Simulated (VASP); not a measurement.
# HC2Cl5 (Pnma) in VASP: single point with PBE+D3(BJ)

Aim: the single point of HC2Cl5 with PBE+D3(BJ).

Everything below comes from runs of VASP 6.6.1. Logs are shortened: lines on timing, memory, paths and dates and some standing lists are left out, and cuts for length are marked.

## (1) The cell of the first run

It takes space group Pnma (No. 62, orthorhombic). Conventional cell: a = 10.465 Å, b = 10.732 Å, c = 6.251 Å, α = 90.00°, β = 90.00°, γ = 90.00°. H (site symmetry m) has 1 C at 1.10 Å within 1.5 Å. Within 2.2 Å of C (site symmetry m) lie 1 C at 1.55 Å and 3 Cl at 1.78 Å and 1 H at 2.16 Å. Within 1.6 Å of C (site symmetry m) lie 1 H at 1.10 Å and 1 C at 1.55 Å. Cl (site symmetry 1) has 1 C at 1.78 Å within 2.4 Å. Within 2.4 Å of Cl (site symmetry m) lie 1 C at 1.78 Å. Cl (site symmetry 1) has 1 C at 1.78 Å and 1 H at 2.35 Å within 2.4 Å.

## (2) Single point, PBE+D3(BJ)

INCAR reads:

```
SYSTEM = HC2Cl5
  ALGO = Normal
  EDIFF = 1E-6
  ENCUT = 520
  GGA = PE
  ISIF = 2
  ISMEAR = 0
  IVDW = 12
  LASPH = .TRUE.
  LCHARG = .TRUE.
  LELF = .TRUE.
  LREAL = Auto
  LUSENCCL = .FALSE.
  LVHAR = .TRUE.
  LWAVE = .FALSE.
  NBANDS = 110
  NELM = 80
  PREC = Accurate
  SIGMA = 0.02
```

KPOINTS reads:

```
k-points
0
G
  2 2 4
  0 0 0
```

POSCAR reads:

```
HC2Cl5
1.0
   10.4654319413      0.0000000000      0.0000000000
    0.0000000000     10.7320623179      0.0000000000
    0.0000000000      0.0000000000      6.2510481608
H C Cl
4 8 20
Direct
    0.2601849576      0.2500000000      0.8253278800
    0.2398150424      0.7500000000      0.3253278800
    0.7601849576      0.2500000000      0.6746721200
    0.7398150424      0.7500000000      0.1746721200
    0.0543359369      0.2500000000      0.8364207729
    0.4456640631      0.7500000000      0.3364207729
    0.5543359369      0.2500000000      0.6635792271
    0.9456640631      0.7500000000      0.1635792271
    0.1862766840      0.2500000000      0.9494664085
    0.3137233160      0.7500000000      0.4494664085
    0.6862766840      0.2500000000      0.5505335915
    0.8137233160      0.7500000000      0.0505335915
    0.0457068683      0.3848768850      0.6700229818
    0.4542931317      0.6151231150      0.1700229818
    0.5457068683      0.1151231150      0.8299770182
    0.9542931317      0.8848768850      0.3299770182
    0.9542931317      0.6151231150      0.3299770182
    0.5457068683      0.3848768850      0.8299770182
    0.4542931317      0.8848768850      0.1700229818
    0.0457068683      0.1151231150      0.6700229818
    0.9262875440      0.2500000000      0.0226255507
    0.5737124560      0.7500000000      0.5226255507
    0.4262875440      0.2500000000      0.4773744493
    0.0737124560      0.7500000000      0.9773744493
    0.2074690366      0.1138681677      0.1068984669
    0.2925309634      0.8861318323      0.6068984669
    0.7074690366      0.3861318323      0.3931015331
    0.7925309634      0.6138681677      0.8931015331
    0.7925309634      0.8861318323      0.8931015331
    0.7074690366      0.1138681677      0.3931015331
    0.2925309634      0.6138681677      0.6068984669
    0.2074690366      0.3861318323      0.1068984669
```

Potentials or basis: VASP PAW PBE potentials, release 64 (H, C, Cl).

Run with:

```bash
> cat potpaw_PBE.64/H/POTCAR potpaw_PBE.64/C/POTCAR potpaw_PBE.64/Cl/POTCAR > POTCAR
> mpirun -np 1 vasp_std > vasp.out
```

OUTCAR:

```text
SYSTEM = HC2Cl5
   EDIFF = 1E-6
   ENCUT = 520
   GGA = PE
   ISIF = 2
   ISMEAR = 0
   IVDW = 12
   LASPH = .TRUE.
   LREAL = Auto
   NELM = 80
   PREC = Accurate
 IVDW          = 12

 ion  position               nearest neighbor table
   1  0.260  0.250  0.825-   9 1.10
   2  0.240  0.750  0.325-  10 1.10
   3  0.760  0.250  0.675-  11 1.10
   4  0.740  0.750  0.175-  12 1.10
   5  0.054  0.250  0.836-   9 1.55  21 1.78  20 1.78  13 1.78
   6  0.446  0.750  0.336-  10 1.55  22 1.78  19 1.78  14 1.78
   7  0.554  0.250  0.664-  11 1.55  23 1.78  18 1.78  15 1.78
   8  0.946  0.750  0.164-  12 1.55  24 1.78  17 1.78  16 1.78
   9  0.186  0.250  0.949-   1 1.10   5 1.55  25 1.78  32 1.78
  10  0.314  0.750  0.449-   2 1.10   6 1.55  26 1.78  31 1.78
  11  0.686  0.250  0.551-   3 1.10   7 1.55  27 1.78  30 1.78
  12  0.814  0.750  0.051-   4 1.10   8 1.55  28 1.78  29 1.78
  13  0.046  0.385  0.670-   5 1.78
  14  0.454  0.615  0.170-   6 1.78
  15  0.546  0.115  0.830-   7 1.78
  16  0.954  0.885  0.330-   8 1.78
  17  0.954  0.615  0.330-   8 1.78
  18  0.546  0.385  0.830-   7 1.78
[... 12 lines left out ...]
  31  0.293  0.614  0.607-  10 1.78
  32  0.207  0.386  0.107-   9 1.78

  LATTYP: Found a simple orthorhombic cell.
 ALAT       =     6.2510481608
 B/A-ratio  =     1.6741883396
 C/A-ratio  =     1.7168420466

  Lattice vectors:

 A1 = (   0.0000000000,   0.0000000000,   6.2510481608)
 A2 = (  10.4654319413,   0.0000000000,   0.0000000000)
 A3 = (   0.0000000000,  10.7320623179,   0.0000000000)

Analysis of symmetry for initial positions (statically):
=====================================================================
 Subroutine PRICEL returns:
 Original cell was already a primitive cell.

 Routine SETGRP: Setting up the symmetry group for a
 simple orthorhombic supercell.

 Subroutine GETGRP returns: Found  8 space group operations
 (whereof  2 operations were pure point group operations)
 out of a pool of  8 trial point group operations.

The static configuration has the point symmetry S_2 .
 The point group associated with its full space group is D_2h.

Analysis of symmetry for dynamics (positions and initial velocities):
=====================================================================
 Subroutine PRICEL returns:
 Original cell was already a primitive cell.

 Routine SETGRP: Setting up the symmetry group for a
 simple orthorhombic supercell.

 Subroutine GETGRP returns: Found  8 space group operations
 (whereof  2 operations were pure point group operations)
 out of a pool of  8 trial point group operations.

The dynamic configuration has the point symmetry S_2 .
 The point group associated with its full space group is D_2h.

 Subroutine INISYM returns: Found  8 space group operations
 (whereof  2 operations are pure point group operations),
 and found     1 'primitive' translations

----------------------------------------------------------------------------------------

                                     Primitive cell

  volume of cell :     702.0906

  direct lattice vectors                    reciprocal lattice vectors
    10.465431941  0.000000000  0.000000000     0.095552673  0.000000000  0.000000000
     0.000000000 10.732062318  0.000000000     0.000000000  0.093178736  0.000000000
     0.000000000  0.000000000  6.251048161     0.000000000  0.000000000  0.159973172

  length of vectors
    10.465431941 10.732062318  6.251048161     0.095552673  0.093178736  0.159973172

  position of ions in fractional coordinates (direct lattice)
     0.260184958  0.250000000  0.825327880
     0.239815042  0.750000000  0.325327880
     0.760184958  0.250000000  0.674672120
     0.739815042  0.750000000  0.174672120
     0.054335937  0.250000000  0.836420773
     0.445664063  0.750000000  0.336420773
[... 24 lines left out ...]
     0.292530963  0.613868168  0.606898467
     0.207469037  0.386131832  0.106898467

  ion indices of the primitive-cell ions
   primitive index   ion index
                 1           1
                 2           2
                 3           3
                 4           4
                 5           5
                 6           6
[... 24 lines left out ...]
                31          31
                32          32

----------------------------------------------------------------------------------------

 KPOINTS: k-points

Automatic generation of k-mesh.
 Grid dimensions read from file:
 generate k-points for:    2    2    4

 Generating k-lattice:

  Cartesian coordinates                     Fractional coordinates (reciprocal lattice)
     0.047776337  0.000000000  0.000000000     0.500000000  0.000000000  0.000000000
     0.000000000  0.046589368  0.000000000     0.000000000  0.500000000  0.000000000
     0.000000000  0.000000000  0.039993293     0.000000000  0.000000000  0.250000000

  Length of vectors
     0.047776337  0.046589368  0.039993293

  Shift w.r.t. Gamma in fractional coordinates (k-lattice)
     0.000000000  0.000000000  0.000000000

 Subroutine IBZKPT returns following result:
 ===========================================

 Found     12 irreducible k-points:

 Following reciprocal coordinates:
            Coordinates               Weight
  0.000000  0.000000  0.000000      1.000000
  0.500000  0.000000  0.000000      1.000000
  0.000000  0.500000  0.000000      1.000000
  0.500000  0.500000  0.000000      1.000000
  0.000000  0.000000  0.250000      2.000000
  0.500000  0.000000  0.250000      2.000000
  0.000000  0.500000  0.250000      2.000000
  0.500000  0.500000  0.250000      2.000000
  0.000000  0.000000  0.500000      1.000000
  0.500000  0.000000  0.500000      1.000000
  0.000000  0.500000  0.500000      1.000000
  0.500000  0.500000  0.500000      1.000000
   k-points           NKPTS =     12   k-points in BZ     NKDIM =     12   number of bands    NBANDS=    110
   number of dos      NEDOS =    301   number of ions     NIONS =     32
   total plane-waves  NPLWV = 307200
   dimension x,y,z NGX =    80 NGY =   80 NGZ =   48
   dimension x,y,z NGXF=   160 NGYF=  160 NGZF=   96
   ions per type =               4   8  20
   NGX,Y,Z   is equivalent  to a cutoff of  12.71, 12.39, 12.77 a.u.
   NGXF,Y,Z  is equivalent  to a cutoff of  25.42, 24.78, 25.53 a.u.
 SYSTEM =  HC2Cl5
   PREC   = accura    normal or accurate (medium, high low for compatibility)
   ISTART =      0    job   : 0-new  1-cont  2-samecut
   ICHARG =      2    charge: 1-file 2-atom 10-const
   ISPIN  =      1    spin polarized calculation?
   LNONCOLLINEAR =      F non collinear calculations
   LSORBIT =      F    spin-orbit coupling
   LASPH  =      T    aspherical Exc in radial PAW
   ENCUT  =  520.0 eV  38.22 Ry    6.18 a.u.  19.46 19.95 11.62*2*pi/ulx,y,z
   NELM   =     80;   NELMIN=  2; NELMDL= -5     # of ELM steps
   EDIFF  = 0.1E-05   stopping-criterion for ELM
   LREAL  =      T    real-space projection
   EDIFFG = 0.1E-04   stopping-criterion for IOM
   NSW    =      0    number of steps for IOM
   IBRION =     -1    ionic relax: 0-MD 1-quasi-New 2-CG
   NFREE  =      0    steps in history (QN), initial steepest desc. (CG)
   ISIF   =      2    stress and relaxation
   ISYM   =      2    0-nonsym 1-usesym 2-fastsym
   POTIM  = 0.5000    time-step for ionic-motion
   TEBEG  =    0.0;   TEEND  =   0.0 temperature during run
   PSTRESS=    0.0 pullay stress
   NELECT =     176.0000    total number of electrons
   NUPDOWN=      -1.0000    fix difference up-down
   EMIN   =  10.00;   EMAX   =-10.00  energy-range for DOS
   EFERMI =   0.00;   METHOD = LEGACY
   ISMEAR =     0;   SIGMA  =   0.02  broadening in eV -4-tet -1-fermi 0-gaus
   EFERMI_NEDOS =   21; number of points for ismear=-14 and -15
   IALGO  =     38    algorithm
   IMIX   =      4    mixing-type and parameters
     AMIX     =   0.40;   BMIX     =  1.00
     AMIX_MAG =   1.60;   BMIX_MAG =  1.00
  volume/ion in A,a.u.               =      21.94       148.06
  Fermi-wavevector in a.u.,A,eV,Ry     =   1.032242  1.950654 14.497315  1.065523
  Thomas-Fermi vector in A             =   2.166429
   LORBIT       =      0    0 simple, 1 ext, 2 COOP (PROOUT), +10 PAW based schemes
   GGA     = PE    functional components
   LHFCALC =     F    Hartree Fock is set to
   AEXX    =    0.0000 exact exchange contribution
   IVDW    =    12    specifies the selected vdW correction
   LEPSILON=     F    determine dielectric tensor
   LRPA    =     F    only Hartree local field effects (RPA)
 non-spin polarized calculation
 Gauss-broadening in eV      SIGMA  =   0.02
  energy-cutoff  :      520.00
  volume of cell :      702.09
 maximum number of plane-waves:     18972
 NGX is ok and might be reduce to    80

 number of electron     175.9999996 magnetization

 Free energy of the ion-electron system (eV)
  ---------------------------------------------------
  ext. energy  EPLUGINS =         0.00000000
  ---------------------------------------------------
  free energy    TOTEN  =      -129.46884954 eV

  energy without entropy =     -129.46884954  energy(sigma->0) =     -129.46884954

 E-fermi :  -0.6764     XC(G=0):  -7.7121

 val. band max:       -0.8100984206   @ k =   0.0000   0.0000   0.0000
 cond. band min:       3.6763953240   @ k =   0.0000   0.0000   0.0000
 fundamental gap:      4.4864937446
 Fermi energy:        -0.6763754462

 k-point     1 :       0.0000    0.0000    0.0000
  band No.  band energies     occupation
      1     -18.1711      2.00000
      2     -18.1336      2.00000
      3     -18.1093      2.00000
      4     -18.0986      2.00000
      5     -16.4270      2.00000
      6     -16.4260      2.00000
[... 92 lines left out ...]
     99       4.8771      0.00000
    100       4.9729      0.00000

 k-point     2 :       0.5000    0.0000    0.0000
  band No.  band energies     occupation
      1     -18.1427      2.00000
      2     -18.1427      2.00000
      3     -18.1146      2.00000
      4     -18.1146      2.00000
      5     -16.3937      2.00000
      6     -16.3937      2.00000
[... 1019 lines left out ...]
     99       4.8759      0.00000
    100       4.8759      0.00000

 k-point    12 :       0.5000    0.5000    0.5000
  band No.  band energies     occupation
      1     -18.1192      2.00000
      2     -18.1192      2.00000
      3     -18.1192      2.00000
      4     -18.1192      2.00000
      5     -16.4044      2.00000
      6     -16.4044      2.00000
[... 92 lines left out ...]
     99       4.8441      0.00000
    100       4.8441      0.00000
 [bands above 100 left out]

------------------------ aborting loop because EDIFF is reached ----------------------------------------

 Edisp (eV)   -3.86160

 E8    (eV) :    -1.2388

  FORCE on cell =-STRESS in cart. coord.  units (eV):
  Direction    XX          YY          ZZ          XY          YZ          ZX
  --------------------------------------------------------------------------------------
  -------------------------------------------------------------------------------------
  Total      -0.70284    -2.30800    -1.47805     0.00000     0.00000     0.00000
  in kB      -1.60388    -5.26688    -3.37293     0.00000     0.00000     0.00000
  external pressure =       -3.41 kB  Pullay stress =        0.00 kB

 VOLUME and BASIS-vectors are now :
 -----------------------------------------------------------------------------
  energy-cutoff  :      520.00
  volume of cell :      702.09
      direct lattice vectors                 reciprocal lattice vectors
    10.465431941  0.000000000  0.000000000     0.095552673  0.000000000  0.000000000
     0.000000000 10.732062318  0.000000000     0.000000000  0.093178736  0.000000000
     0.000000000  0.000000000  6.251048161     0.000000000  0.000000000  0.159973172

 POSITION                                       TOTAL-FORCE (eV/Angst)
 -----------------------------------------------------------------------------------
      2.72295      2.68302      5.15916         0.016451      0.000000     -0.012475
      2.50977      8.04905      2.03364        -0.016451      0.000000     -0.012475
      7.95566      2.68302      4.21741         0.016451      0.000000      0.012475
      7.74248      8.04905      1.09188        -0.016451      0.000000      0.012475
      0.56865      2.68302      5.22851        -0.097098      0.000000     -0.050941
      4.66407      8.04905      2.10298         0.097098      0.000000     -0.050941
[... 24 lines left out ...]
      3.06146      6.58807      3.79375         0.013261      0.086526     -0.057496
      2.17125      4.14399      0.66823        -0.013261     -0.086526     -0.057496
 -----------------------------------------------------------------------------------
    total drift:                                0.000000      0.000000      0.000000

  FREE ENERGIE OF THE ION-ELECTRON SYSTEM (eV)
  ---------------------------------------------------
  free  energy   TOTEN  =      -133.3304481931 eV

  energy  without entropy=     -133.3304481931  energy(sigma->0) =     -133.33044819
```

It took 3.1 min on 1 × NVIDIA H100 80GB with 1 thread of Intel Xeon Platinum 8481C at 2.70GHz (Sapphire Rapids), shared host; peak memory 1.8 GiB.

What came out:

- Free energy: -133.3304 eV
- Pressure: -0.3 GPa
- Largest force: 0.141 eV/Å
- Band gap on the k mesh: 4.49 eV
- Dispersion energy per atom: -0.121 eV

Forces on the atoms (eV/Å):
```
H    0.016  0.000 -0.012
H   -0.016  0.000 -0.012
H    0.016  0.000  0.012
H   -0.016  0.000  0.012
C   -0.097  0.000 -0.051
C    0.097  0.000 -0.051
C   -0.097  0.000  0.051
C    0.097  0.000  0.051
C    0.016  0.000  0.141
C   -0.016  0.000  0.141
C    0.016  0.000 -0.141
C   -0.016  0.000 -0.141
Cl   0.004 -0.085  0.061
Cl  -0.004  0.085  0.061
Cl   0.004  0.085 -0.061
Cl  -0.004 -0.085 -0.061
Cl  -0.004  0.085 -0.061
Cl   0.004 -0.085 -0.061
Cl  -0.004 -0.085  0.061
Cl   0.004  0.085  0.061
Cl   0.079  0.000 -0.069
Cl  -0.079  0.000 -0.069
Cl   0.079  0.000  0.069
Cl  -0.079  0.000  0.069
Cl  -0.013  0.087 -0.057
Cl   0.013 -0.087 -0.057
Cl  -0.013 -0.087  0.057
Cl   0.013  0.087  0.057
Cl   0.013 -0.087  0.057
Cl  -0.013  0.087  0.057
Cl   0.013  0.087 -0.057
Cl  -0.013 -0.087 -0.057
```
